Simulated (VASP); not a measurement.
# Gd (Im-3m) in VASP: single point with PBE

Aim: the single point of Gd with PBE.

Program: VASP 6.6.1. These are calculated values, not measurements. Logs are shortened: lines on timing, memory, paths and dates and some standing lists are left out, and cuts for length are marked.

## Step 1: The cell of the first run

Symmetry: Im-3m, No. 229, cubic system. Conventional cell: a = 3.789 Å, b = 3.789 Å, c = 3.789 Å, α = 90.00°, β = 90.00°, γ = 90.00°. Gd (site symmetry m-3m) has 14 Gd at 3.28 to 3.79 Å within 4.3 Å.

This isn't the form of Gd at room conditions, which is hcp.

## Step 2: Single point, PBE

The input, INCAR:

```
SYSTEM = Gd
PREC = Accurate ; ENCUT = 690
EDIFF = 1E-6 ; ISMEAR = -1
SIGMA = 0.06122561905347299 ; LREAL = .False.
LASPH = .True. ; NELM = 300
ALGO = All ; ISIF = 2
LWAVE = .False. ; LCHARG = .False.
GGA = PE ; NBANDS = 15
GGA_COMPAT = .False. ; LMAXMIX = 6
ISEARCH = 1 ; KPAR = 4
```

The input, KPOINTS:

```
regular mesh
0
Gamma
  40 40 40
  0 0 0
```

The input, POSCAR:

```
Gd
1.0
   -1.8943751743      1.8943751743      1.8943751743
    1.8943751743     -1.8943751743      1.8943751743
    1.8943751743      1.8943751743     -1.8943751743
Gd
1
Direct
    0.0000000000      0.0000000000      0.0000000000
```

Potentials or basis: VASP PAW PBE potentials, release 64 (Gd).

Launch:

```bash
$ cat potpaw_PBE.64/Gd/POTCAR > POTCAR
$ mpirun -np 4 vasp_std > vasp.out
```

OUTCAR:

```text
SYSTEM = Gd
   PREC = Accurate
   ENCUT = 690
   EDIFF = 1E-6
   ISMEAR = -1
   LREAL = .False.
   LASPH = .True.
   NELM = 300
   ISIF = 2
   GGA = PE

 ion  position               nearest neighbor table
   1  0.000  0.000  0.000-

  LATTYP: Found a body centered cubic cell.
 ALAT       =     3.7887503486

  Lattice vectors:

 A1 = (  -1.8943751743,   1.8943751743,   1.8943751743)
 A2 = (   1.8943751743,  -1.8943751743,   1.8943751743)
 A3 = (   1.8943751743,   1.8943751743,  -1.8943751743)

Analysis of symmetry for initial positions (statically):
=====================================================================
 Subroutine PRICEL returns:
 Original cell was already a primitive cell.

 Routine SETGRP: Setting up the symmetry group for a
 body centered cubic supercell.

 Subroutine GETGRP returns: Found 48 space group operations
 (whereof 48 operations were pure point group operations)
 out of a pool of 48 trial point group operations.

The static configuration has the point symmetry O_h .

Analysis of symmetry for dynamics (positions and initial velocities):
=====================================================================
 Subroutine PRICEL returns:
 Original cell was already a primitive cell.

 Routine SETGRP: Setting up the symmetry group for a
 body centered cubic supercell.

 Subroutine GETGRP returns: Found 48 space group operations
 (whereof 48 operations were pure point group operations)
 out of a pool of 48 trial point group operations.

The dynamic configuration has the point symmetry O_h .

 Subroutine INISYM returns: Found 48 space group operations
 (whereof 48 operations are pure point group operations),
 and found     1 'primitive' translations

----------------------------------------------------------------------------------------

                                     Primitive cell

  volume of cell :      27.1931

  direct lattice vectors                    reciprocal lattice vectors
    -1.894375174  1.894375174  1.894375174     0.000000000  0.263939270  0.263939270
     1.894375174 -1.894375174  1.894375174     0.263939270  0.000000000  0.263939270
     1.894375174  1.894375174 -1.894375174     0.263939270  0.263939270  0.000000000

  length of vectors
     3.281154050  3.281154050  3.281154050     0.373266495  0.373266495  0.373266495
[... 83 lines left out ...]
   IBRION =     -1    ionic relax: 0-MD 1-quasi-New 2-CG
   NFREE  =      0    steps in history (QN), initial steepest desc. (CG)
   ISIF   =      2    stress and relaxation
   ISYM   =      2    0-nonsym 1-usesym 2-fastsym
   POTIM  = 0.5000    time-step for ionic-motion
   TEBEG  =    0.0;   TEEND  =   0.0 temperature during run
   PSTRESS=    0.0 pullay stress
   NELECT =      18.0000    total number of electrons
   NUPDOWN=      -1.0000    fix difference up-down
   EMIN   =  10.00;   EMAX   =-10.00  energy-range for DOS
   EFERMI =   0.00;   METHOD = LEGACY
   ISMEAR =    -1;   SIGMA  =   0.06  broadening in eV -4-tet -1-fermi 0-gaus
   EFERMI_NEDOS =   21; number of points for ismear=-14 and -15
   IALGO  =     58    algorithm
   IMIX   =      4    mixing-type and parameters
     AMIX     =   0.40;   BMIX     =  1.00
     AMIX_MAG =   1.60;   BMIX_MAG =  1.00
  volume/ion in A,a.u.               =      27.19       183.51
  Fermi-wavevector in a.u.,A,eV,Ry     =   1.426745  2.696157 27.696035  2.035601
  Thomas-Fermi vector in A             =   2.546989
   LORBIT       =      0    0 simple, 1 ext, 2 COOP (PROOUT), +10 PAW based schemes
   GGA     = PE    functional components
   LHFCALC =     F    Hartree Fock is set to
   AEXX    =    0.0000 exact exchange contribution
   IVDW    =     0    specifies the selected vdW correction
   LEPSILON=     F    determine dielectric tensor
   LRPA    =     F    only Hartree local field effects (RPA)
 non-spin polarized calculation
  energy-cutoff  :      690.00
  volume of cell :       27.19
 maximum number of plane-waves:      1144
   NGX = 13   NGY = 13   NGZ = 13

 number of electron      17.9999997 magnetization

 Free energy of the ion-electron system (eV)
  ---------------------------------------------------
  ext. energy  EPLUGINS =         0.00000000
  ---------------------------------------------------
  free energy    TOTEN  =        -4.42762537 eV

  energy without entropy =       -4.09967258  energy(sigma->0) =       -4.26364898

 E-fermi :   3.5310     XC(G=0): -10.8574

 val. band max:        3.5289868920   @ k =  -0.3250   0.5000   0.0250
 cond. band min:       3.5289372898   @ k =  -0.1750   0.2250   0.0250
 fundamental gap:     -0.0000496022
 Fermi energy:         3.5309649368

 k-point     1 :       0.0000    0.0000    0.0000
  band No.  band energies     occupation
      1     -38.6083      2.00000
      2     -15.8909      2.00000
      3     -15.8909      2.00000
      4     -15.8909      2.00000
      5      -0.8049      2.00000
      6       3.2866      1.96254
      7       3.2866      1.96254
      8       3.2866      1.96253
      9       3.6315      0.31534
     10       3.6315      0.31533
     11       3.6315      0.31373
     12       3.7679      0.03949
     13       6.3050      0.00000
     14       6.3048      0.00000
[... 401 lines left out ...]
      2     -16.0231      2.00000
      3     -15.9244      2.00000
      4     -15.8959      2.00000
      5      -0.4957      2.00000
      6       3.2765      1.96816
      7       3.2904      1.96016
      8       3.2969      1.95581
      9       3.6073      0.43498
     10       3.6186      0.37507
     11       3.6216      0.36073
     12       3.7314      0.07055
     13       6.1143      0.00000
     14       6.2285      0.00000
     15       6.6649      0.00000

 [... further k-points ...]

------------------------ aborting loop because EDIFF is reached ----------------------------------------

  FORCE on cell =-STRESS in cart. coord.  units (eV):
  Direction    XX          YY          ZZ          XY          YZ          ZX
  --------------------------------------------------------------------------------------
  -------------------------------------------------------------------------------------
  Total        0.2129296      0.2129296      0.2129296      0.0000000      0.0000000      0.0000000
  in kB       12.5455210     12.5455210     12.5455210      0.0000000      0.0000000      0.0000000
  external PRESSURE =      12.5455210 kB  Pullay stress =       0.0000000 kB

 VOLUME and BASIS-vectors are now :
 -----------------------------------------------------------------------------
  energy-cutoff  :      690.00
  volume of cell :       27.19
      direct lattice vectors                 reciprocal lattice vectors
    -1.894375174  1.894375174  1.894375174     0.000000000  0.263939270  0.263939270
     1.894375174 -1.894375174  1.894375174     0.263939270  0.000000000  0.263939270
     1.894375174  1.894375174 -1.894375174     0.263939270  0.263939270  0.000000000

 POSITION                                       TOTAL-FORCE (eV/Angst)
 -----------------------------------------------------------------------------------
      0.00000      0.00000      0.00000         0.000000      0.000000     -0.000000
 -----------------------------------------------------------------------------------
    total drift:                               -0.000000     -0.000000     -0.000000

  FREE ENERGIE OF THE ION-ELECTRON SYSTEM (eV)
  ---------------------------------------------------
  free  energy   TOTEN  =        -4.4276253746 eV

  energy  without entropy=       -4.0997399290  energy(sigma->0) =       -4.26368265
```

Wall time 8.6 min (4 MPI ranks of Intel Xeon Platinum 8375C at 2.90GHz (Ice Lake), shared host); peak memory 2.1 GiB.

What came out:

```
Free energy            : -4.4276 eV
Pressure               : 1.3 GPa
Band gap on the k mesh : zero (bands 9 and 10 overlap by 0.21 eV)
```

Caveat: spin-orbit coupling is left out, which moves the levels of the heavy elements; the run has no spin polarisation; semilocal functionals describe open f shells poorly, which spoils levels, moments and volumes.
